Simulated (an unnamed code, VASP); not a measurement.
**One calculation of MoSe2, two programs**

```
Se Mo
1.0
     3.28200    0.00000    0.00000
    -1.64100    2.84230    0.00000
     0.00000    0.00000   32.68329
Se Mo
2 1
Cartesian
  0.0000 1.8949 14.6373
  0.0000 1.8949 18.0453
  0.0000 0.0000 16.3412
```

Alike in both runs: task single point; functional PBE; dispersion D3(BJ); k mesh 9 × 9 × 1; occupations gaussian, width 0.02 eV; no spin polarisation.

|  | VASP | unnamed code |
| --- | --- | --- |
| version | VASP 6.6.1 | unnamed code |
| potentials or method | VASP PAW PBE potentials, release 64 (Se, Mo_sv), cutoff 400 eV | scalar-relativistic, plane waves, PAW |
| valence electrons in the cell | 26 | 46 |

```csv
,VASP,unnamed code,unnamed code less VASP
gap on the k mesh at the Fermi level (eV),1.55,1.54,-0.003
least direct gap on the mesh (eV),1.59,1.59,-0.001
rms of the force components (eV/Å),0.198,0.216,+0.0178
```

VASP's potentials hold 26 valence electrons a cell and the unnamed code's 46, so a difference there can come from the potentials and not from the codes. The unnamed code's warnings: structure snapped to symmetry.

Time and hardware:

|  | VASP | unnamed code |
| --- | --- | --- |
| wall time | not given | 10 s |
| run on | 1 core | 2 threads |
| processor | Intel Xeon Platinum 8259CL (Skylake/Cascade Lake) | Arm Neoverse N1 |
| launch command | `mpirun -np 1 vasp_std > vasp.out` | `dft run input.yaml --threads 2 --pin off --max-ram 6144MiB --backend cpu --events-out ev --progress --plain --runs-dir out` |

Each time is that of a single run on a host shared with other jobs, which can slow it. A time includes anything else that the run computed. The unnamed code was a development build. These times show the scale of the cost.
